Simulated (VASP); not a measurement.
# BaAgF3 (Pmmm) in VASP: relaxation of cell and atoms with PBE

Aim: the relaxation of cell and atoms of BaAgF3 with PBE.

Everything below comes from runs of VASP 6.6.1. Logs are shortened: lines on timing, memory, paths and dates and some standing lists are left out, and cuts for length are marked.

## (1) The cell of the first run

It takes space group Pmmm (No. 47, orthorhombic). The conventional cell has a = 4.199 Å, b = 4.335 Å, c = 4.563 Å, α = 90.00°, β = 90.00°, γ = 90.00°. Within 2.8 Å of Ba (site symmetry mmm) lie 6 F at 2.10 to 2.28 Å. Ag (site symmetry mmm) has 12 F at 3.02 to 3.15 Å and 8 Ba at 3.78 Å within 4.0 Å. Within 2.8 Å of F (site symmetry mmm) lie 2 Ba at 2.10 Å. F (site symmetry mmm) has 2 Ba at 2.28 Å and 4 Ag at 3.02 Å and 8 F at 3.10 to 3.15 Å within 3.2 Å. Within 2.9 Å of F (site symmetry mmm) lie 2 Ba at 2.17 Å.

The cell was generated, and may not be a known phase.

## (2) Relaxation of cell and atoms, PBE

INCAR reads:

```
PREC     = Accurate       # precision mode
ENCUT    = 600            # plane-wave cutoff, eV
EDIFF    = 1E-7           # SCF threshold, eV
ISMEAR   = 0              # smearing method
SIGMA    = 0.15           # smearing width, eV
LREAL    = F              # projectors in reciprocal space
LASPH    = T              # aspherical terms in the spheres
NELM     = 120            # most SCF steps
ALGO     = Normal         # electronic algorithm
ISIF     = 3              # what is computed and relaxed
LWAVE    = F              # write WAVECAR
LCHARG   = F              # write CHGCAR
GGA      = PE             # functional
IBRION   = 2              # ionic algorithm
NSW      = 36             # ionic steps
EDIFFG   = -0.08          # ionic threshold
GGA_COMPAT= F            
NELMIN   = 4
```

KPOINTS reads:

```
Automatic mesh
0
Gamma
  3 3 3
```

POSCAR reads:

```
BaAgF3
1.0
    4.1991921900      0.0000000000      0.0000000000
    0.0000000000      4.3346500100      0.0000000000
    0.0000000000      0.0000000000      4.5633027600
Ba Ag F
1 1 3
Direct
    0.5000000000      0.5000000000      0.5000000000
    0.0000000000      0.0000000000      0.0000000000
    0.0000000000      0.5000000000      0.5000000000
    0.5000000000      0.5000000000      0.0000000000
    0.5000000000      0.0000000000      0.5000000000
```

Potentials or basis: VASP PAW PBE potentials, release 64 (Ba_sv, Ag, F).

Command:

```sh
> cat potpaw_PBE.64/Ba_sv/POTCAR potpaw_PBE.64/Ag/POTCAR potpaw_PBE.64/F/POTCAR > POTCAR
> mpirun -np 1 vasp_std > vasp.out
```

OUTCAR:

```text
PREC = Accurate
   ENCUT = 600
   EDIFF = 1E-7
   ISMEAR = 0
   LREAL = F
   LASPH = T
   NELM = 120
   ISIF = 3
   GGA = PE
   IBRION = 2
   NSW = 36
   EDIFFG = -0.08
   NELMIN = 4

 ion  position               nearest neighbor table
   1  0.500  0.500  0.500-   3 2.10   3 2.10   5 2.17   5 2.17   4 2.28   4 2.28   2 3.78   2 3.78
                             2 3.78   2 3.78   2 3.78   2 3.78   2 3.78   2 3.78
   2  0.000  0.000  0.000-   1 3.78   1 3.78   1 3.78   1 3.78   1 3.78   1 3.78   1 3.78   1 3.78

   3  0.000  0.500  0.500-   1 2.10   1 2.10
   4  0.500  0.500  0.000-   1 2.28   1 2.28
   5  0.500  0.000  0.500-   1 2.17   1 2.17

  LATTYP: Found a simple orthorhombic cell.
 ALAT       =     4.1991921900
 B/A-ratio  =     1.0322580663
 C/A-ratio  =     1.0867096702

  Lattice vectors:

 A1 = (   4.1991921900,   0.0000000000,   0.0000000000)
 A2 = (   0.0000000000,   4.3346500100,   0.0000000000)
 A3 = (   0.0000000000,   0.0000000000,   4.5633027600)

Analysis of symmetry for initial positions (statically):
=====================================================================
 Subroutine PRICEL returns:
 Original cell was already a primitive cell.

 Routine SETGRP: Setting up the symmetry group for a
 simple orthorhombic supercell.

 Subroutine GETGRP returns: Found  8 space group operations
 (whereof  8 operations were pure point group operations)
 out of a pool of  8 trial point group operations.

The static configuration has the point symmetry D_2h.

Analysis of symmetry for dynamics (positions and initial velocities):
=====================================================================
 Subroutine PRICEL returns:
 Original cell was already a primitive cell.

 Routine SETGRP: Setting up the symmetry group for a
 simple orthorhombic supercell.

 Subroutine GETGRP returns: Found  8 space group operations
 (whereof  8 operations were pure point group operations)
 out of a pool of  8 trial point group operations.

The dynamic configuration has the point symmetry D_2h.

 Subroutine INISYM returns: Found  8 space group operations
 (whereof  8 operations are pure point group operations),
 and found     1 'primitive' translations

----------------------------------------------------------------------------------------

                                     Primitive cell

  volume of cell :      83.0614

  direct lattice vectors                    reciprocal lattice vectors
     4.199192190  0.000000000  0.000000000     0.238141041  0.000000000  0.000000000
     0.000000000  4.334650010  0.000000000     0.000000000  0.230699133  0.000000000
     0.000000000  0.000000000  4.563302760     0.000000000  0.000000000  0.219139525

[... 58 lines left out ...]
   dimension x,y,z NGXF=    72 NGYF=   72 NGZF=   72
   ions per type =               1   1   3
   NGX,Y,Z   is equivalent  to a cutoff of  14.25, 13.81, 13.12 a.u.
   NGXF,Y,Z  is equivalent  to a cutoff of  28.50, 27.61, 26.23 a.u.
 SYSTEM =  unknown system
   PREC   = accura    normal or accurate (medium, high low for compatibility)
   ISTART =      0    job   : 0-new  1-cont  2-samecut
   ICHARG =      2    charge: 1-file 2-atom 10-const
   ISPIN  =      1    spin polarized calculation?
   LNONCOLLINEAR =      F non collinear calculations
   LSORBIT =      F    spin-orbit coupling
   LASPH  =      T    aspherical Exc in radial PAW
   ENCUT  =  600.0 eV  44.10 Ry    6.64 a.u.   8.39  8.66  9.11*2*pi/ulx,y,z
   NELM   =    120;   NELMIN=  4; NELMDL= -5     # of ELM steps
   EDIFF  = 0.1E-06   stopping-criterion for ELM
   LREAL  =      F    real-space projection
   EDIFFG = -.8E-01   stopping-criterion for IOM
   NSW    =     36    number of steps for IOM
   IBRION =      2    ionic relax: 0-MD 1-quasi-New 2-CG
   NFREE  =      1    steps in history (QN), initial steepest desc. (CG)
   ISIF   =      3    stress and relaxation
   ISYM   =      2    0-nonsym 1-usesym 2-fastsym
   POTIM  = 0.5000    time-step for ionic-motion
   TEBEG  =    0.0;   TEEND  =   0.0 temperature during run
   PSTRESS=    0.0 pullay stress
   NELECT =      42.0000    total number of electrons
   NUPDOWN=      -1.0000    fix difference up-down
   EMIN   =  10.00;   EMAX   =-10.00  energy-range for DOS
   EFERMI =   0.00;   METHOD = LEGACY
   ISMEAR =     0;   SIGMA  =   0.15  broadening in eV -4-tet -1-fermi 0-gaus
   EFERMI_NEDOS =   21; number of points for ismear=-14 and -15
   IALGO  =     38    algorithm
   IMIX   =      4    mixing-type and parameters
     AMIX     =   0.40;   BMIX     =  1.00
     AMIX_MAG =   1.60;   BMIX_MAG =  1.00
  volume/ion in A,a.u.               =      16.61       112.11
  Fermi-wavevector in a.u.,A,eV,Ry     =   1.304242  2.464660 23.144158  1.701048
  Thomas-Fermi vector in A             =   2.435191
   LORBIT       =      0    0 simple, 1 ext, 2 COOP (PROOUT), +10 PAW based schemes
   GGA     = PE    functional components
   LHFCALC =     F    Hartree Fock is set to
   AEXX    =    0.0000 exact exchange contribution
   IVDW    =     0    specifies the selected vdW correction
   LEPSILON=     F    determine dielectric tensor
   LRPA    =     F    only Hartree local field effects (RPA)
 conjugate gradient relaxation of ions
 non-spin polarized calculation
 Gauss-broadening in eV      SIGMA  =   0.15
  energy-cutoff  :      600.00
  volume of cell :       83.06
 maximum number of plane-waves:      2799
 NGX is ok and might be reduce to    36
   NGX = 17   NGY = 17   NGZ = 19

--------------------------------------- Ionic step        1  -------------------------------------------

 number of electron      42.0000016 magnetization

 Free energy of the ion-electron system (eV)
  ---------------------------------------------------
  ext. energy  EPLUGINS =         0.00000000
  ---------------------------------------------------
  free energy    TOTEN  =       -16.88956107 eV

  energy without entropy =      -16.86863173  energy(sigma->0) =      -16.87909640

 E-fermi :   2.5588     XC(G=0):  -9.6784

 val. band max:        2.5012004370   @ k =   0.0000   0.0000   0.3333
 cond. band min:       2.5859112266   @ k =   0.0000   0.0000   0.0000
 fundamental gap:      0.0847107896
 Fermi energy:         2.5587605704

 k-point     1 :       0.0000    0.0000    0.0000
  band No.  band energies     occupation
      1     -23.6394      2.00000
      2     -20.7785      2.00000
      3     -20.2924      2.00000
      4     -17.9422      2.00000
      5      -9.5877      2.00000
      6      -9.0042      2.00000
[... 329 lines left out ...]
--------------------------------------- Ionic step        4  -------------------------------------------

 number of electron      42.0000072 magnetization

 Free energy of the ion-electron system (eV)
  ---------------------------------------------------
  ext. energy  EPLUGINS =         0.00000000
  ---------------------------------------------------
  free energy    TOTEN  =       -21.22245284 eV

  energy without entropy =      -21.22245283  energy(sigma->0) =      -21.22245284

 E-fermi :  -1.4084     XC(G=0):  -7.6819

 val. band max:       -1.9833603057   @ k =   0.0000   0.0000   0.0000
 cond. band min:      -0.8655303685   @ k =   0.0000   0.0000   0.0000
 fundamental gap:      1.1178299372
 Fermi energy:        -1.4083507461

 k-point     1 :       0.0000    0.0000    0.0000
  band No.  band energies     occupation
      1     -25.1332      2.00000
      2     -21.4952      2.00000
      3     -21.4755      2.00000
      4     -21.1471      2.00000
      5     -10.6846      2.00000
      6     -10.6598      2.00000
[... 245 lines left out ...]
  FREE ENERGIE OF THE ION-ELECTRON SYSTEM (eV)
  ---------------------------------------------------
  free  energy   TOTEN  =       -21.2224528417 eV

  energy  without entropy=      -21.2224528284  energy(sigma->0) =      -21.22245284

 reached required accuracy - stopping structural energy minimisation
```

OSZICAR:

```text
N       E                     dE             d eps       ncg     rms          rms(c)
DAV:   1     0.374136979023E+03    0.37414E+03   -0.24795E+04   400   0.179E+03
DAV:   2     0.331850018509E+01   -0.37082E+03   -0.36200E+03   529   0.391E+02
DAV:   3    -0.224089678543E+02   -0.25727E+02   -0.25615E+02   435   0.112E+02
[... 55 lines left out ...]
DAV:   6    -0.212224557436E+02   -0.22923E-04   -0.15927E-04   568   0.876E-02    0.228E-02
DAV:   7    -0.212224520215E+02    0.37221E-05   -0.27066E-05   436   0.387E-02    0.419E-03
DAV:   8    -0.212224524601E+02   -0.43862E-06   -0.10045E-06   422   0.738E-03    0.259E-03
DAV:   9    -0.212224527930E+02   -0.33290E-06   -0.37626E-07   376   0.450E-03    0.569E-04
DAV:  10    -0.212224528417E+02   -0.48710E-07   -0.36484E-08   200   0.161E-03
   4 F= -.21222453E+02 E0= -.21222453E+02  d E =-.433289E+01
```

Run time: 88 s. Hardware: 1 thread of Intel Xeon 8481C, shared host; peak memory 0.22 GiB.

What came out:

| Property | Result |
| --- | --- |
| Free energy | -21.2225 eV |
| Relaxed volume | 25.32 Å³/atom |
| Relaxed cell | a = 4.996 Å, b = 5.028 Å, c = 5.039 Å, α = 90.00°, β = 90.00°, γ = 90.00° |
| Space group after relaxing (to 0.1 Å) | Pm-3m (No. 221) |
| Energy gained by relaxing | 866.6 meV/atom |
| Ionic steps | 4 |
| Pressure after relaxing | 0.0 GPa |
| Band gap on the k mesh | 1.12 eV |

Step by step:
| step | energy change (eV) | largest force (eV/Å) | pressure (GPa) | volume (Å³) |
| --- | --- | --- | --- | --- |
| 1 | 0.0000 | 0.0000 | 43.15 | 83.06 |
| 2 | -3.8073 | 0.0000 | -6.70 | 148.90 |
| 3 | -4.3254 | 0.0000 | 0.99 | 124.09 |
| 4 | -4.3329 | 0.0000 | 0.00 | 126.58 |

Final structure:
```
Ba Ag F
1.0
     4.99562    0.00000    0.00000
     0.00000    5.02825    0.00000
     0.00000    0.00000    5.03927
Ba Ag F
1 1 3
Direct
  0.50000 0.50000 0.50000
  0.00000 0.00000 0.00000
  0.00000 0.50000 0.50000
  0.50000 0.50000 0.00000
  0.50000 0.00000 0.50000
```

Caveat: the k points lie up to 0.42 Å⁻¹ apart in the final cell; the volume moved by over 15 % at a fixed basis, so the end points are rough; spin-orbit coupling is left out, which moves the levels of the heavy elements.
